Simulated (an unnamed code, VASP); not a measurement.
Two plane-wave programs on CdTe

Contents of INCAR:

```
  PREC = Accurate
  ENCUT = 520
  EDIFF = 1E-6
  ISMEAR = -1
  SIGMA = 0.02
  LREAL = False
  LASPH = True
  NELM = 100
  ALGO = Normal
  ISIF = 2
  LWAVE = False
  LCHARG = False
  GGA = PE
  NBANDS = 26
```

File KPOINTS:

```
regular mesh
0
Gamma
  6 6 4
```

The input POSCAR:

```
CdTe
1.0
    4.8840758523      0.0000000000      0.0000000000
   -2.4420379261      4.2297337621      0.0000000000
    0.0000000000      0.0000000000      6.6222453900
Cd Te
2 2
Direct
    0.3333333333      0.6666666667      0.2500000000
    0.6666666667      0.3333333333      0.7500000000
    0.6666666667      0.3333333333      0.2500000000
    0.3333333333      0.6666666667      0.7500000000
```

Input for the unnamed code:

```yaml
crystal:
  lattice:
    - [4.8840758523, 0.0, 0.0]
    - [-2.4420379261, 4.2297337621, 0.0]
    - [0.0, 0.0, 6.62224539]
  atoms:
    - { symbol: Cd, position: [0.3333333333, 0.6666666667, 0.25] }
    - { symbol: Cd, position: [0.6666666667, 0.3333333333, 0.75] }
    - { symbol: Te, position: [0.6666666667, 0.3333333333, 0.25] }
    - { symbol: Te, position: [0.3333333333, 0.6666666667, 0.75] }
kpoints:
  mp_grid: { grid: [6, 6, 4] }
  band_path:
    path:
      - [[0.0, 0.0, 0.0], [0.5, 0.0, 0.0], [0.333333333333, 0.333333333333, 0.0], [0.0, 0.0, 0.0], [0.0, 0.0, 0.5], [0.5, 0.0, 0.5], [0.333333333333, 0.333333333333, 0.5], [0.0, 0.0, 0.5]]
      - [[0.5, 0.0, 0.5], [0.5, 0.0, 0.0]]
      - [[0.333333333333, 0.333333333333, 0.5], [0.333333333333, 0.333333333333, 0.0]]
    npoints: 10
hamiltonian:
  xc: pbe
scf:
  occupations: { method: fermi_dirac, width: 0.02 }
  n_extra_bands: 5
output:
  forces: true
  stress: true
  eigenvalues: true
```

Alike in both runs: task single point; functional PBE; k mesh 6 × 6 × 4; occupations fermi-dirac, width 0.02 eV; no spin polarisation.

|  | VASP | unnamed code |
| --- | --- | --- |
| version | VASP 6.6.1 | unnamed code |
| potentials or method | VASP PAW PBE potentials, release 64 (Cd, Te) | plane waves, PAW |
| plane-wave cutoff (eV) | 520 | 420 |
| valence electrons in the cell | 36 | 72 |

VASP gave:

```
pressure (GPa)                                                : 1.1
traceless stress, the component that is largest in VASP (GPa) : -0.49
```

Problem. Which values does the unnamed code return?

Solution. Pressure (GPa): 1.0; traceless stress, the component that is largest in VASP (GPa): -0.43.

VASP's potentials hold 36 valence electrons a cell and the unnamed code's 72, so a difference there can come from the potentials and not from the codes.

Spin-orbit coupling is off throughout.
